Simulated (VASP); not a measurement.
# RaCl2 (Fm-3m) in VASP: notebook

RaCl2 is run at these levels: PBEsol; tasks: single point.

Everything below comes from runs of VASP 6.6.1. Logs are shortened: lines on timing, memory, paths and dates and some standing lists are left out, and cuts for length are marked.

## 1. The cell of the first run

It takes space group Fm-3m (No. 225, cubic). The conventional cell has a = 7.411 Å, b = 7.411 Å, c = 7.411 Å, α = 90.00°, β = 90.00°, γ = 90.00°. Within 4.2 Å of Ra (site symmetry m-3m) lie 8 Cl at 3.21 Å. Within 4.2 Å of Cl (site symmetry -43m) lie 4 Ra at 3.21 Å and 6 Cl at 3.71 Å.

## 2. Single point, PBEsol (33.92 Å³/atom)

Contents of INCAR:

```
PREC     = Accurate       # precision mode
ENCUT    = 500            # plane-wave cutoff, eV
EDIFF    = 1E-6           # SCF threshold, eV
ISMEAR   = 0              # smearing method
SIGMA    = 0.05           # smearing width, eV
LREAL    = False          # projectors in reciprocal space
LASPH    = True           # aspherical terms in the spheres
NELM     = 120            # most SCF steps
ALGO     = Normal         # electronic algorithm
ISIF     = 2              # what is computed and relaxed
LWAVE    = False          # write WAVECAR
LCHARG   = True           # write CHGCAR
GGA      = PS             # functional
LELF     = True           # ELF
LVHAR    = True         
NBANDS   = 19             # bands
GGA_COMPAT= False
```

Contents of KPOINTS:

```
Automatic mesh
0
Gamma
  4 4 4
```

Contents of POSCAR:

```
RaCl2
1.0
    0.0000000000      3.7053683453      3.7053683453
    3.7053683453      0.0000000000      3.7053683453
    3.7053683453      3.7053683453      0.0000000000
Ra Cl
1 2
Direct
    0.0000000000      0.0000000000      0.0000000000
    0.2500000000      0.2500000000      0.2500000000
    0.7500000000      0.7500000000      0.7500000000
```

Potentials or basis: VASP PAW PBE potentials, release 64 (Ra_sv, Cl).

Command:

```console
$ cat potpaw_PBE.64/Ra_sv/POTCAR potpaw_PBE.64/Cl/POTCAR > POTCAR
$ mpirun -np 1 vasp_std > vasp.out
```

OUTCAR:

```text
PREC = Accurate
   ENCUT = 500
   EDIFF = 1E-6
   ISMEAR = 0
   LREAL = False
   LASPH = True
   NELM = 120
   ISIF = 2
   GGA = PS

 ion  position               nearest neighbor table
   1  0.000  0.000  0.000-
   2  0.250  0.250  0.250-
   3  0.750  0.750  0.750-

  LATTYP: Found a face centered cubic cell.
 ALAT       =     7.4107366906

  Lattice vectors:

 A1 = (   0.0000000000,   3.7053683453,   3.7053683453)
 A2 = (   3.7053683453,   0.0000000000,   3.7053683453)
 A3 = (   3.7053683453,   3.7053683453,   0.0000000000)

Analysis of symmetry for initial positions (statically):
=====================================================================
 Subroutine PRICEL returns:
 Original cell was already a primitive cell.

 Routine SETGRP: Setting up the symmetry group for a
 face centered cubic supercell.

 Subroutine GETGRP returns: Found 48 space group operations
 (whereof 48 operations were pure point group operations)
 out of a pool of 48 trial point group operations.

The static configuration has the point symmetry O_h .

Analysis of symmetry for dynamics (positions and initial velocities):
=====================================================================
 Subroutine PRICEL returns:
 Original cell was already a primitive cell.

 Routine SETGRP: Setting up the symmetry group for a
 face centered cubic supercell.

 Subroutine GETGRP returns: Found 48 space group operations
 (whereof 48 operations were pure point group operations)
 out of a pool of 48 trial point group operations.

The dynamic configuration has the point symmetry O_h .

 Subroutine INISYM returns: Found 48 space group operations
 (whereof 48 operations are pure point group operations),
 and found     1 'primitive' translations

----------------------------------------------------------------------------------------

                                     Primitive cell

  volume of cell :     101.7476

  direct lattice vectors                    reciprocal lattice vectors
     0.000000000  3.705368345  3.705368345    -0.134939351  0.134939351  0.134939351
     3.705368345  0.000000000  3.705368345     0.134939351 -0.134939351  0.134939351
     3.705368345  3.705368345  0.000000000     0.134939351  0.134939351 -0.134939351

  length of vectors
     5.240182168  5.240182168  5.240182168     0.233721812  0.233721812  0.233721812

  position of ions in fractional coordinates (direct lattice)
     0.000000000  0.000000000  0.000000000
     0.250000000  0.250000000  0.250000000
     0.750000000  0.750000000  0.750000000

  ion indices of the primitive-cell ions
   primitive index   ion index
                 1           1
                 2           2
                 3           3

----------------------------------------------------------------------------------------

 KPOINTS: Automatic mesh

Automatic generation of k-mesh.
 Grid dimensions read from file:
 generate k-points for:    4    4    4

 Generating k-lattice:

  Cartesian coordinates                     Fractional coordinates (reciprocal lattice)
    -0.033734838  0.033734838  0.033734838     0.250000000  0.000000000  0.000000000
     0.033734838 -0.033734838  0.033734838     0.000000000  0.250000000  0.000000000
     0.033734838  0.033734838 -0.033734838     0.000000000  0.000000000  0.250000000

  Length of vectors
     0.058430453  0.058430453  0.058430453

  Shift w.r.t. Gamma in fractional coordinates (k-lattice)
     0.000000000  0.000000000  0.000000000

 Subroutine IBZKPT returns following result:
 ===========================================

 Found      8 irreducible k-points:

 Following reciprocal coordinates:
            Coordinates               Weight
  0.000000  0.000000  0.000000      1.000000
  0.250000  0.000000  0.000000      8.000000
  0.500000  0.000000  0.000000      4.000000
  0.250000  0.250000  0.000000      6.000000
  0.500000  0.250000  0.000000     24.000000
 -0.250000  0.250000  0.000000     12.000000
  0.500000  0.500000  0.000000      3.000000
 -0.250000  0.500000  0.250000      6.000000
   k-points           NKPTS =      8   k-points in BZ     NKDIM =      8   number of bands    NBANDS=     19
   number of dos      NEDOS =    301   number of ions     NIONS =      3
   total plane-waves  NPLWV =  64000
   dimension x,y,z NGX =    40 NGY =   40 NGZ =   40
   dimension x,y,z NGXF=    80 NGYF=   80 NGZF=   80
   ions per type =               1   2
   NGX,Y,Z   is equivalent  to a cutoff of  12.69, 12.69, 12.69 a.u.
   NGXF,Y,Z  is equivalent  to a cutoff of  25.38, 25.38, 25.38 a.u.
 SYSTEM =  unknown system
   PREC   = accura    normal or accurate (medium, high low for compatibility)
   ISTART =      0    job   : 0-new  1-cont  2-samecut
   ICHARG =      2    charge: 1-file 2-atom 10-const
   ISPIN  =      1    spin polarized calculation?
   LNONCOLLINEAR =      F non collinear calculations
   LSORBIT =      F    spin-orbit coupling
   LASPH  =      T    aspherical Exc in radial PAW
   ENCUT  =  500.0 eV  36.75 Ry    6.06 a.u.   9.55  9.55  9.55*2*pi/ulx,y,z
   NELM   =    120;   NELMIN=  2; NELMDL= -5     # of ELM steps
   EDIFF  = 0.1E-05   stopping-criterion for ELM
   LREAL  =      F    real-space projection
   EDIFFG = 0.1E-04   stopping-criterion for IOM
   NSW    =      0    number of steps for IOM
   IBRION =     -1    ionic relax: 0-MD 1-quasi-New 2-CG
   NFREE  =      0    steps in history (QN), initial steepest desc. (CG)
   ISIF   =      2    stress and relaxation
   ISYM   =      2    0-nonsym 1-usesym 2-fastsym
   POTIM  = 0.5000    time-step for ionic-motion
   TEBEG  =    0.0;   TEEND  =   0.0 temperature during run
   PSTRESS=    0.0 pullay stress
   NELECT =      24.0000    total number of electrons
   NUPDOWN=      -1.0000    fix difference up-down
   EMIN   =  10.00;   EMAX   =-10.00  energy-range for DOS
   EFERMI =   0.00;   METHOD = LEGACY
   ISMEAR =     0;   SIGMA  =   0.05  broadening in eV -4-tet -1-fermi 0-gaus
   EFERMI_NEDOS =   21; number of points for ismear=-14 and -15
   IALGO  =     38    algorithm
   IMIX   =      4    mixing-type and parameters
     AMIX     =   0.40;   BMIX     =  1.00
     AMIX_MAG =   1.60;   BMIX_MAG =  1.00
  volume/ion in A,a.u.               =      33.92       228.88
  Fermi-wavevector in a.u.,A,eV,Ry     =   1.011511  1.911478 13.920857  1.023154
  Thomas-Fermi vector in A             =   2.144565
   LORBIT       =      0    0 simple, 1 ext, 2 COOP (PROOUT), +10 PAW based schemes
   GGA     = PS    functional components
   LHFCALC =     F    Hartree Fock is set to
   AEXX    =    0.0000 exact exchange contribution
   IVDW    =     0    specifies the selected vdW correction
   LEPSILON=     F    determine dielectric tensor
   LRPA    =     F    only Hartree local field effects (RPA)
 non-spin polarized calculation
 Gauss-broadening in eV      SIGMA  =   0.05
  energy-cutoff  :      500.00
  volume of cell :      101.75
 maximum number of plane-waves:      2637
 NGX is ok and might be reduce to    40
   NGX = 19   NGY = 19   NGZ = 19

 number of electron      24.0000000 magnetization

 Free energy of the ion-electron system (eV)
  ---------------------------------------------------
  ext. energy  EPLUGINS =         0.00000000
  ---------------------------------------------------
  free energy    TOTEN  =       -13.13695278 eV

  energy without entropy =      -13.13695278  energy(sigma->0) =      -13.13695278

 E-fermi :   0.2746     XC(G=0):  -8.2801

 val. band max:       -0.0433507918   @ k =   0.5000   0.5000   0.0000
 cond. band min:       5.1414033751   @ k =   0.0000   0.0000   0.0000
 fundamental gap:      5.1847541670
 Fermi energy:         0.2745787505

 k-point     1 :       0.0000    0.0000    0.0000
  band No.  band energies     occupation
      1     -26.5807      2.00000
      2     -12.6852      2.00000
      3     -12.1913      2.00000
      4      -8.3581      2.00000
      5      -8.3581      2.00000
      6      -8.3581      2.00000
      7      -1.6888      2.00000
      8      -1.6888      2.00000
      9      -1.6888      2.00000
     10      -0.1019      2.00000
     11      -0.1019      2.00000
     12      -0.1019      2.00000
     13       5.1414      0.00000
     14       6.3721      0.00000
     15       6.3721      0.00000
     16       9.7294      0.00000
     17       9.7294      0.00000
     18       9.7294      0.00000
     19      10.1340      0.00000

 k-point     2 :       0.2500    0.0000    0.0000
  band No.  band energies     occupation
      1     -26.5764      2.00000
      2     -12.7065      2.00000
      3     -12.2918      2.00000
      4      -8.3935      2.00000
      5      -8.3935      2.00000
      6      -8.2324      2.00000
      7      -1.4707      2.00000
      8      -1.4707      2.00000
      9      -1.1950      2.00000
     10      -0.6135      2.00000
     11      -0.2663      2.00000
     12      -0.2663      2.00000
     13       6.2639      0.00000
     14       6.7367      0.00000
     15       6.7367      0.00000
     16       8.2240      0.00000
     17       9.2829      0.00000
     18       9.2829      0.00000
     19       9.5529      0.00000

 k-point     3 :       0.5000    0.0000    0.0000
  band No.  band energies     occupation
      1     -26.5721      2.00000
      2     -12.6613      2.00000
      3     -12.4652      2.00000
      4      -8.4279      2.00000
      5      -8.4279      2.00000
      6      -8.0766      2.00000
      7      -1.2206      2.00000
      8      -1.2206      2.00000
      9      -1.0479      2.00000
     10      -0.6867      2.00000
     11      -0.4419      2.00000
     12      -0.4419      2.00000
     13       7.0345      0.00000
     14       7.0345      0.00000
     15       7.3569      0.00000
     16       7.6654      0.00000
     17       8.9139      0.00000
     18       9.1347      0.00000
     19       9.1347      0.00000

 k-point     4 :       0.2500    0.2500    0.0000
  band No.  band energies     occupation
      1     -26.5750      2.00000
      2     -12.7377      2.00000
      3     -12.2913      2.00000
      4      -8.4437      2.00000
      5      -8.4437      2.00000
      6      -8.1244      2.00000
      7      -1.3781      2.00000
      8      -1.3781      2.00000
      9      -1.1945      2.00000
     10      -0.9627      2.00000
     11      -0.0897      2.00000
     12      -0.0897      2.00000
     13       6.2962      0.00000
     14       6.6874      0.00000
     15       6.9180      0.00000
     16       8.7575      0.00000
     17       8.7857      0.00000
     18       8.7857      0.00000
     19       9.4747      0.00000

 k-point     5 :       0.5000    0.2500    0.0000
  band No.  band energies     occupation
      1     -26.5707      2.00000
      2     -12.6938      2.00000
      3     -12.4649      2.00000
      4      -8.4776      2.00000
      5      -8.3792      2.00000
      6      -8.0665      2.00000
      7      -1.6299      2.00000
      8      -1.1115      2.00000
      9      -1.0464      2.00000
     10      -0.3772      2.00000
     11      -0.3707      2.00000
     12      -0.2241      2.00000
     13       6.2154      0.00000
     14       7.4380      0.00000
     15       7.5698      0.00000
     16       7.7932      0.00000
     17       8.7352      0.00000
     18       9.1239      0.00000
     19       9.8348      0.00000

 k-point     6 :      -0.2500    0.2500    0.0000
  band No.  band energies     occupation
      1     -26.5721      2.00000
      2     -12.6717      2.00000
      3     -12.4537      2.00000
      4      -8.4286      2.00000
      5      -8.2999      2.00000
      6      -8.2146      2.00000
      7      -1.3743      2.00000
      8      -1.1996      2.00000
      9      -1.0733      2.00000
     10      -0.6219      2.00000
     11      -0.6211      2.00000
     12      -0.0641      2.00000
     13       6.3435      0.00000
     14       7.1313      0.00000
     15       7.3124      0.00000
     16       8.3169      0.00000
     17       8.7382      0.00000
     18       9.1810      0.00000
     19      10.0095      0.00000

 k-point     7 :       0.5000    0.5000    0.0000
  band No.  band energies     occupation
      1     -26.5692      2.00000
      2     -12.7868      2.00000
      3     -12.3866      2.00000
      4      -8.5259      2.00000
      5      -8.5259      2.00000
      6      -7.8689      2.00000
      7      -2.0348      2.00000
      8      -0.8757      2.00000
      9      -0.8757      2.00000
     10      -0.3033      2.00000
     11      -0.3033      2.00000
     12      -0.0434      2.00000
     13       5.7550      0.00000
     14       7.1338      0.00000
     15       8.2301      0.00000
     16       8.7336      0.00000
     17       8.7336      0.00000
     18       8.8238      0.00000
     19       9.0849      0.00000

 k-point     8 :      -0.2500    0.5000    0.2500
  band No.  band energies     occupation
      1     -26.5692      2.00000
      2     -12.6008      2.00000
      3     -12.6008      2.00000
      4      -8.5298      2.00000
      5      -8.1819      2.00000
      6      -8.1819      2.00000
      7      -1.8004      2.00000
      8      -1.1674      2.00000
      9      -0.6215      2.00000
     10      -0.6215      2.00000
     11      -0.2360      2.00000
     12      -0.1176      2.00000
     13       6.2254      0.00000
     14       7.4509      0.00000
     15       7.4691      0.00000
     16       7.4691      0.00000
     17       8.8804      0.00000
     18       9.6817      0.00000
     19       9.9186      0.00000

------------------------ aborting loop because EDIFF is reached ----------------------------------------

  FORCE on cell =-STRESS in cart. coord.  units (eV):
  Direction    XX          YY          ZZ          XY          YZ          ZX
  --------------------------------------------------------------------------------------
  -------------------------------------------------------------------------------------
  Total        0.0052122      0.0052122      0.0052122      0.0000000      0.0000000      0.0000000
  in kB        0.0820749      0.0820749      0.0820749      0.0000000      0.0000000      0.0000000
  external PRESSURE =       0.0820749 kB  Pullay stress =       0.0000000 kB

 VOLUME and BASIS-vectors are now :
 -----------------------------------------------------------------------------
  energy-cutoff  :      500.00
  volume of cell :      101.75
      direct lattice vectors                 reciprocal lattice vectors
     0.000000000  3.705368345  3.705368345    -0.134939351  0.134939351  0.134939351
     3.705368345  0.000000000  3.705368345     0.134939351 -0.134939351  0.134939351
     3.705368345  3.705368345  0.000000000     0.134939351  0.134939351 -0.134939351

 POSITION                                       TOTAL-FORCE (eV/Angst)
 -----------------------------------------------------------------------------------
      0.00000      0.00000      0.00000        -0.000000     -0.000000     -0.000000
      1.85268      1.85268      1.85268         0.000000      0.000000      0.000000
      5.55805      5.55805      5.55805        -0.000000     -0.000000     -0.000000
 -----------------------------------------------------------------------------------
    total drift:                               -0.000000     -0.000000      0.000000

  FREE ENERGIE OF THE ION-ELECTRON SYSTEM (eV)
  ---------------------------------------------------
  free  energy   TOTEN  =       -13.1369527804 eV

  energy  without entropy=      -13.1369527804  energy(sigma->0) =      -13.13695278
```

Run time: 48 s. Hardware: 1 thread of Intel Xeon 8259CL, shared host; peak memory 0.25 GiB.

Results:

```yaml
Free_energy: -13.1370 eV
Pressure: 0.0 GPa
Band_gap_on_the_k_mesh: 5.18 eV (least direct gap 5.24 eV)
```

Caveat: the PAW data sets were made with another functional, which shifts forces and pressure a little; spin-orbit coupling is left out, which moves the levels of the heavy elements. A k mesh can miss the band edges.

## 3. Single point, PBEsol (35.30 Å³/atom)

This run uses another cell than the first one, of 35.30 Å³/atom.

Contents of INCAR:

```
SYSTEM = RaCl2
ALGO = Normal
EDIFF = 1E-6
ENCUT = 500
GGA = PS
GGA_COMPAT = .FALSE.
ISIF = 2
ISMEAR = 0
LASPH = .TRUE.
LCHARG = .FALSE.
LREAL = .FALSE.
LWAVE = .FALSE.
NBANDS = 19
NELM = 120
PREC = Accurate
SIGMA = 0.05
```

Contents of KPOINTS:

```
k-points
0
G
  4 4 4
  0 0 0
```

Contents of POSCAR:

```
RaCl2
1.0
    0.0000000000      3.7552782225      3.7552782225
    3.7552782225      0.0000000000      3.7552782225
    3.7552782225      3.7552782225      0.0000000000
Ra Cl
1 2
Direct
    0.0000000000      0.0000000000      0.0000000000
    0.2500000000      0.2500000000      0.2500000000
    0.7500000000      0.7500000000      0.7500000000
```

Potentials or basis: VASP PAW PBE potentials, release 64 (Ra_sv, Cl).

Command:

```console
$ cat potpaw_PBE.64/Ra_sv/POTCAR potpaw_PBE.64/Cl/POTCAR > POTCAR
$ mpirun -np 1 vasp_std > vasp.out
```

Wall time 47 s (1 thread of Intel Xeon 8259CL, shared host); peak memory 0.24 GiB.

The run converged. Its results:

```yaml
Free_energy: -13.1229 eV
Pressure: -1.1 GPa
Band_gap_on_the_k_mesh: 5.04 eV (least direct gap 5.11 eV)
```

Levels at points of the mesh, in eV from the valence-band top:
| k point | band 10 | band 11 | band 12 | band 13 | band 14 | band 15 |
| --- | --- | --- | --- | --- | --- | --- |
| (0.00, 0.00, 0.00) | -0.07 | -0.07 | -0.07 | 5.04 | 6.40 | 6.40 |
| (0.50, 0.00, 0.00) | -0.63 | -0.40 | -0.40 | 7.01 | 7.01 | 7.37 |
| (0.50, 0.50, 0.00) | -0.24 | -0.24 | 0.00 | 5.78 | 7.05 | 8.13 |

Caveat: the PAW data sets were made with another functional, which shifts forces and pressure a little; spin-orbit coupling is left out, which moves the levels of the heavy elements. A k mesh can miss the band edges.
